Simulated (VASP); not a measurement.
# GaN in VASP: single point with PBE

Aim: the single point of GaN with PBE.

Everything below comes from runs of VASP 6.6.1. Logs are shortened: lines on timing, memory, paths and dates and some standing lists are left out, and cuts for length are marked.

## Step 1: The cell of the first run

The typed cell holds 6 atoms: a = 3.216 Å, b = 3.216 Å, c = 8.094 Å, α = 78.54°, β = 78.54°, γ = 60.00°.

## Step 2: Single point, PBE

File INCAR:

```
SYSTEM = GaN
ALGO     = Normal         ! electronic algorithm
EDIFF    = 1E-6           ! SCF threshold, eV
ENCUT    = 520            ! plane-wave cutoff, eV
GGA      = PE             ! functional
ISIF     = 2              ! what is computed and relaxed
ISMEAR   = 0              ! smearing method
LASPH    = .True.         ! aspherical terms in the spheres
LCHARG   = .False.        ! write CHGCAR
LREAL    = .False.        ! projectors in reciprocal space
LWAVE    = .False.        ! write WAVECAR
NBANDS   = 36             ! bands
NELM     = 100            ! most SCF steps
PREC     = Accurate       ! precision mode
SIGMA    = 0.05           ! smearing width, eV
```

File KPOINTS:

```
k-points
0
Gamma
  10 10 4
  0 0 0
```

File POSCAR:

```
GaN
1.0
    2.2742384928     -2.2742384928      0.0000000000
    2.2742384928      0.0000000000     -2.2742384928
    6.0644843648      3.7904732958      3.7904732958
Ga N
3 3
Direct
    0.7361263900     -0.2638736100      0.7917000000
    0.1805597233      0.1805597233      0.4583666667
    0.6249930567      0.6249930567      0.1250333333
    0.3750180567      0.3750180567      0.8750333333
    0.8194513900     -0.1805486100      0.5417000000
    0.2638847233      0.2638847233      0.2083666667
```

Potentials or basis: VASP PAW PBE potentials, release 64 (Ga_d, N).

On the command line:

```bash
> cat potpaw_PBE.64/Ga_d/POTCAR potpaw_PBE.64/N/POTCAR > POTCAR
> mpirun -np 1 vasp_std > vasp.out
```

OUTCAR:

```text
SYSTEM = GaN
   EDIFF = 1E-6
   ENCUT = 520
   GGA = PE
   ISIF = 2
   ISMEAR = 0
   LASPH = .True.
   LREAL = .False.
   NELM = 100
   PREC = Accurate

 ion  position               nearest neighbor table
   1  0.736  0.736  0.792-   4 1.97   5 1.97   4 1.97   4 1.97   3 2.63
   2  0.181  0.181  0.458-   5 1.97   6 1.97   5 1.97   5 1.97
   3  0.625  0.625  0.125-   6 1.97   6 1.97   6 1.97   1 2.63
   4  0.375  0.375  0.875-   1 1.97   1 1.97   1 1.97
   5  0.819  0.819  0.542-   2 1.97   1 1.97   2 1.97   2 1.97
   6  0.264  0.264  0.208-   2 1.97   3 1.97   3 1.97   3 1.97

  LATTYP: Found a base centered monoclinic cell.
 ALAT       =     5.5707238608
 B/A-ratio  =     0.5773502692
 C/A-ratio  =     1.4529586676
 COS(beta)  =    -0.2293939996

  Lattice vectors:

 A1 = (  -2.2742384928,   2.2742384928,   0.0000000000)
 A2 = (  -2.2742384928,   0.0000000000,   2.2742384928)
 A3 = (   6.0644843648,   3.7904732958,   3.7904732958)

Analysis of symmetry for initial positions (statically):
=====================================================================
 Subroutine PRICEL returns:
 Original cell was already a primitive cell.

 Routine SETGRP: Setting up the symmetry group for a
 base centered monoclinic supercell.

 Subroutine GETGRP returns: Found  2 space group operations
 (whereof  2 operations were pure point group operations)
 out of a pool of  4 trial point group operations.

The static configuration has the point symmetry C_1h.

Analysis of symmetry for dynamics (positions and initial velocities):
=====================================================================
 Subroutine PRICEL returns:
 Original cell was already a primitive cell.

 Routine SETGRP: Setting up the symmetry group for a
 base centered monoclinic supercell.

 Subroutine GETGRP returns: Found  2 space group operations
 (whereof  2 operations were pure point group operations)
 out of a pool of  4 trial point group operations.

The dynamic configuration has the point symmetry C_1h.

 Subroutine INISYM returns: Found  2 space group operations
 (whereof  2 operations are pure point group operations),
 and found     1 'primitive' translations

----------------------------------------------------------------------------------------

                                     Primitive cell

  volume of cell :      70.5764

  direct lattice vectors                    reciprocal lattice vectors
     2.274238493 -2.274238493  0.000000000     0.122143449 -0.317564173  0.122143449
     2.274238493  0.000000000 -2.274238493     0.122143449  0.122143449 -0.317564173
     6.064484365  3.790473296  3.790473296     0.073284604  0.073284604  0.073284604

  length of vectors
     3.216258921  3.216258921  8.094031519     0.361503870  0.361503870  0.126932657

  position of ions in fractional coordinates (direct lattice)
     0.736126390  0.736126390  0.791700000
     0.180559723  0.180559723  0.458366667
     0.624993057  0.624993057  0.125033333
     0.375018057  0.375018057  0.875033333
     0.819451390  0.819451390  0.541700000
     0.263884723  0.263884723  0.208366667

  ion indices of the primitive-cell ions
   primitive index   ion index
                 1           1
                 2           2
                 3           3
                 4           4
                 5           5
                 6           6

----------------------------------------------------------------------------------------

 KPOINTS: k-points

Automatic generation of k-mesh.
 Grid dimensions read from file:
 generate k-points for:   10   10    4

 Generating k-lattice:

  Cartesian coordinates                     Fractional coordinates (reciprocal lattice)
     0.012214345 -0.031756417  0.012214345     0.100000000  0.000000000  0.000000000
     0.012214345  0.012214345 -0.031756417     0.000000000  0.100000000  0.000000000
     0.018321151  0.018321151  0.018321151     0.000000000  0.000000000  0.250000000

  Length of vectors
     0.036150387  0.036150387  0.031733164

  Shift w.r.t. Gamma in fractional coordinates (k-lattice)
     0.000000000  0.000000000  0.000000000

 -----------------------------------------------------------------------------
|                                                                             |
|           W    W    AA    RRRRR   N    N  II  N    N   GGGG   !!!           |
|           W    W   A  A   R    R  NN   N  II  NN   N  G    G  !!!           |
|           W    W  A    A  R    R  N N  N  II  N N  N  G       !!!           |
|           W WW W  AAAAAA  RRRRR   N  N N  II  N  N N  G  GGG   !            |
|           WW  WW  A    A  R   R   N   NN  II  N   NN  G    G                |
|           W    W  A    A  R    R  N    N  II  N    N   GGGG   !!!           |
|                                                                             |
|     Your reciprocal lattice and k-lattice belong to different lattice       |
|     classes:                                                                |
|                                                                             |
|        The reciprocal lattice is rhombohedral (trigonal),                   |
|        whereas your k-lattice is base-centered monoclinic.                  |
|                                                                             |
|     Results are often still useful ...                                      |
|                                                                             |
 -----------------------------------------------------------------------------

 WARNING: IBZKPT: internal override: KBLOWUP is changed to .FALSE.
      ... skipping the blow-up phase ...

 Subroutine IBZKPT returns following result:
 ===========================================

 Found    117 irreducible k-points:

 Following reciprocal coordinates:
            Coordinates               Weight
  0.000000  0.000000  0.000000      1.000000
  0.100000  0.000000  0.000000      4.000000
  0.200000  0.000000  0.000000      4.000000
  0.300000  0.000000  0.000000      4.000000
  0.400000  0.000000  0.000000      4.000000
  0.500000  0.000000 -0.000000      2.000000
[... 16 lines left out ...]
  0.300000  0.300000  0.000000      2.000000
  0.400000  0.300000  0.000000      4.000000
 [... further k-points ...]
   k-points           NKPTS =    117   k-points in BZ     NKDIM =    117   number of bands    NBANDS=     36
   number of dos      NEDOS =    301   number of ions     NIONS =      6
   total plane-waves  NPLWV =  34560
   dimension x,y,z NGX =    24 NGY =   24 NGZ =   60
   dimension x,y,z NGXF=    48 NGYF=   48 NGZF=  120
   ions per type =               3   3
   NGX,Y,Z   is equivalent  to a cutoff of  12.41, 12.41, 12.32 a.u.
   NGXF,Y,Z  is equivalent  to a cutoff of  24.81, 24.81, 24.65 a.u.
 SYSTEM =  GaN
   PREC   = accura    normal or accurate (medium, high low for compatibility)
   ISTART =      0    job   : 0-new  1-cont  2-samecut
   ICHARG =      2    charge: 1-file 2-atom 10-const
   ISPIN  =      1    spin polarized calculation?
   LNONCOLLINEAR =      F non collinear calculations
   LSORBIT =      F    spin-orbit coupling
   LASPH  =      T    aspherical Exc in radial PAW
   ENCUT  =  520.0 eV  38.22 Ry    6.18 a.u.   5.98  5.98 15.05*2*pi/ulx,y,z
   NELM   =    100;   NELMIN=  2; NELMDL= -5     # of ELM steps
   EDIFF  = 0.1E-05   stopping-criterion for ELM
   LREAL  =      F    real-space projection
   EDIFFG = 0.1E-04   stopping-criterion for IOM
   NSW    =      0    number of steps for IOM
   IBRION =     -1    ionic relax: 0-MD 1-quasi-New 2-CG
   NFREE  =      0    steps in history (QN), initial steepest desc. (CG)
   ISIF   =      2    stress and relaxation
   ISYM   =      2    0-nonsym 1-usesym 2-fastsym
   POTIM  = 0.5000    time-step for ionic-motion
   TEBEG  =    0.0;   TEEND  =   0.0 temperature during run
   PSTRESS=    0.0 pullay stress
   NELECT =      54.0000    total number of electrons
   NUPDOWN=      -1.0000    fix difference up-down
   EMIN   =  10.00;   EMAX   =-10.00  energy-range for DOS
   EFERMI =   0.00;   METHOD = LEGACY
   ISMEAR =     0;   SIGMA  =   0.05  broadening in eV -4-tet -1-fermi 0-gaus
   EFERMI_NEDOS =   21; number of points for ismear=-14 and -15
   IALGO  =     38    algorithm
   IMIX   =      4    mixing-type and parameters
     AMIX     =   0.40;   BMIX     =  1.00
     AMIX_MAG =   1.60;   BMIX_MAG =  1.00
  volume/ion in A,a.u.               =      11.76        79.38
  Fermi-wavevector in a.u.,A,eV,Ry     =   1.497337  2.829557 30.504523  2.242019
  Thomas-Fermi vector in A             =   2.609238
   LORBIT       =      0    0 simple, 1 ext, 2 COOP (PROOUT), +10 PAW based schemes
   GGA     = PE    functional components
   LHFCALC =     F    Hartree Fock is set to
   AEXX    =    0.0000 exact exchange contribution
   IVDW    =     0    specifies the selected vdW correction
   LEPSILON=     F    determine dielectric tensor
   LRPA    =     F    only Hartree local field effects (RPA)
 non-spin polarized calculation
 Gauss-broadening in eV      SIGMA  =   0.05
  energy-cutoff  :      520.00
  volume of cell :       70.58
 maximum number of plane-waves:      1925
   NGX = 11   NGY = 11   NGZ = 31

 number of electron      53.9999977 magnetization

 Free energy of the ion-electron system (eV)
  ---------------------------------------------------
  ext. energy  EPLUGINS =         0.00000000
  ---------------------------------------------------
  free energy    TOTEN  =       -34.52084891 eV

  energy without entropy =      -34.52081044  energy(sigma->0) =      -34.52082967

 E-fermi :   5.6890     XC(G=0): -11.5723

 val. band max:        5.6064940398   @ k =   0.1000   0.0000   0.0000
 cond. band min:       5.7490257781   @ k =   0.0000   0.0000   0.0000
 fundamental gap:      0.1425317382
 Fermi energy:         5.6890075470

 k-point     1 :       0.0000    0.0000    0.0000
  band No.  band energies     occupation
      1     -10.8179      2.00000
      2     -10.0806      2.00000
      3      -9.5343      2.00000
      4      -9.1407      2.00000
      5      -9.1407      2.00000
      6      -8.9861      2.00000
[... 28 lines left out ...]
     35      15.4666      0.00000
     36      15.4731      0.00000
[... 866 lines left out ...]
      6      -8.9508      2.00000
[... 28 lines left out ...]
     35      15.2531      0.00000
     36      15.8164      0.00000

 [... further k-points ...]
[... 5 lines left out ...]
  --------------------------------------------------------------------------------------
  -------------------------------------------------------------------------------------
  Total        0.3178061      0.3185084      0.3185084      2.6305523      2.6309168      2.6305521
  in kB        7.2146221      7.2305637      7.2305637     59.7170370     59.7253121     59.7170339
  external PRESSURE =       7.2252498 kB  Pullay stress =       0.0000000 kB

 VOLUME and BASIS-vectors are now :
 -----------------------------------------------------------------------------
  energy-cutoff  :      520.00
  volume of cell :       70.58
      direct lattice vectors                 reciprocal lattice vectors
     2.274238493 -2.274238493  0.000000000     0.122143449 -0.317564173  0.122143449
     2.274238493  0.000000000 -2.274238493     0.122143449  0.122143449 -0.317564173
     6.064484365  3.790473296  3.790473296     0.073284604  0.073284604  0.073284604

 POSITION                                       TOTAL-FORCE (eV/Angst)
 -----------------------------------------------------------------------------------
      8.14951      1.32679      1.32679        -0.460777     -0.461551     -0.461551
      3.60103      1.32679      1.32679         0.325911      0.326445      0.326445
      3.60103     -0.94745     -0.94745         0.274061      0.274367      0.274367
      7.01239      2.46391      2.46391        -0.290134     -0.290887     -0.290887
      7.01239      0.18967      0.18967        -0.224698     -0.224461     -0.224461
      2.46391      0.18967      0.18967         0.375637      0.376088      0.376088
 -----------------------------------------------------------------------------------
    total drift:                                0.000390      0.000375      0.000375

  FREE ENERGIE OF THE ION-ELECTRON SYSTEM (eV)
  ---------------------------------------------------
  free  energy   TOTEN  =       -34.5208489052 eV

  energy  without entropy=      -34.5208104414  energy(sigma->0) =      -34.52082967
```

It took 6.3 min on 1 thread of Intel Xeon Platinum 8488C (Sapphire Rapids), shared host; peak memory 0.33 GiB.

Results:

```yaml
Free_energy: -34.5208 eV
Pressure: 0.7 GPa
Largest_force: 0.799 eV/Å
Band_gap_on_the_k_mesh: 0.14 eV, indirect (least direct gap 0.16 eV)
```

Forces on the atoms (eV/Å):
```
Ga  -0.461 -0.462 -0.462
Ga   0.326  0.326  0.326
Ga   0.274  0.274  0.274
N   -0.290 -0.291 -0.291
N   -0.225 -0.224 -0.224
N    0.376  0.376  0.376
```

Levels at points of the mesh, in eV from the valence-band top:
| k point | band 23 | band 24 | band 25 | band 26 | band 27 | band 28 | band 29 | band 30 | band 31 | band 32 |
| --- | --- | --- | --- | --- | --- | --- | --- | --- | --- | --- |
| (0.00, 0.00, 0.00) | -0.92 | -0.92 | -0.54 | -0.54 | -0.02 | 0.14 | 3.29 | 3.62 | 6.79 | 8.46 |
| (0.50, 0.00, 0.00) | -3.06 | -2.61 | -2.45 | -1.46 | -1.12 | 1.42 | 3.43 | 4.97 | 5.42 | 6.99 |
| (0.50, 0.50, 0.00) | -3.48 | -3.25 | -2.14 | -1.76 | -0.35 | 1.94 | 3.45 | 4.38 | 5.72 | 6.22 |
| (0.00, 0.00, 0.50) | -1.59 | -1.09 | -1.09 | -0.43 | -0.43 | 1.37 | 2.55 | 4.04 | 6.99 | 8.46 |
| (0.50, 0.00, 0.50) | -3.48 | -3.25 | -2.14 | -1.76 | -0.35 | 1.94 | 3.45 | 4.38 | 5.72 | 6.22 |
| (0.50, 0.50, 0.50) | -3.06 | -2.61 | -2.45 | -1.46 | -1.12 | 1.42 | 3.43 | 4.97 | 5.42 | 6.99 |
